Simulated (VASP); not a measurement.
A run of VASP 6.6.1 is set up as follows.

The input INCAR:

```
ALGO = Normal ; EDIFF = 1E-6
ENCUT = 600 ; GGA = PS
GGA_COMPAT = False ; ISIF = 2
ISMEAR = 0 ; LASPH = True
LCHARG = True ; LELF = True
LREAL = False ; LVHAR = True
LWAVE = False ; NBANDS = 12
NELM = 120 ; PREC = Accurate
SIGMA = 0.1
```

File KPOINTS:

```
k-points
0
Gamma
  8 8 8
```

The input POSCAR:

```
Cu
1.0
   -1.4341921420      1.4341921420      1.4341921420
    1.4341921420     -1.4341921420      1.4341921420
    1.4341921420      1.4341921420     -1.4341921420
Cu
1
Direct
    0.0000000000      0.0000000000      0.0000000000
```

Potentials or basis: VASP PAW PBE potentials, release 64 (Cu).

Command:

```console
$ cat potpaw_PBE.64/Cu/POTCAR > POTCAR
$ mpirun -np 1 vasp_std > vasp.out
```

(1) Estimate the band gap on the k mesh.

(2) Estimate the pressure.

Results:

(1) zero (an odd number of electrons rules out a gap without spin polarisation).

(2) -4.9 GPa.

Caveat: the k points lie up to 0.39 Å⁻¹ apart, too coarse for converged energies and pressures of a metal; the PAW data sets were made with another functional, which shifts forces and pressure a little.

Cost: the PBEsol single point behind this took 4.4 s on one MPI rank of Intel Xeon (Emerald Rapids). The host was shared with other jobs.
